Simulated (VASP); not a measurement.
Runs of VASP 6.6.1 on Al4W. The structure is that of space group Pm-3m (No. 221), or close to it. The cells are those of the table. The cell was generated, and may not be a known phase.

```csv
task,cell,k mesh,gap on the mesh (eV),pressure (GPa)
single point,"a = 4.144 Å, 5 atoms",4 × 4 × 4,none,75.1
relaxation of cell and atoms,"relaxed from a = 4.922 Å, 5 atoms",8 × 8 × 8,none,0.0
single point,"a = 4.922 Å, 5 atoms",4 × 4 × 4,none,(a)
relaxation of cell and atoms,"relaxed from a = 4.144 Å, 5 atoms",4 × 4 × 4,none,-0.2
```

Alike in all rows: level PBE; potentials or basis VASP PAW PBE potentials, release 64 (Al, W_sv); no spin polarisation; cutoff (eV) 500; smearing gaussian 0.1 eV.

**Question.** Estimate the missing entries.

**Answer.** (a) 0.1.

Caveats: some runs use coarse meshes; spin-orbit coupling is left out, which moves the levels of the heavy elements; the relaxation stopped at its first step, so nothing moved (at least some runs).

A k mesh can miss the band edges, and the runs leave out spin-orbit coupling on W.

A gap of «none» marks levels without a gap at the run's occupations.

Wall time of the runs with 5 atoms in the input: PBE single point (2 runs), 14 to 16 s each; PBE cell relaxation (2 runs), 45 to 76 s each. They ran on one MPI rank of Intel Xeon (Emerald Rapids) or Intel Xeon 8481C. Each time covers all that its run computed. The hosts were shared with other jobs, which can slow a run.
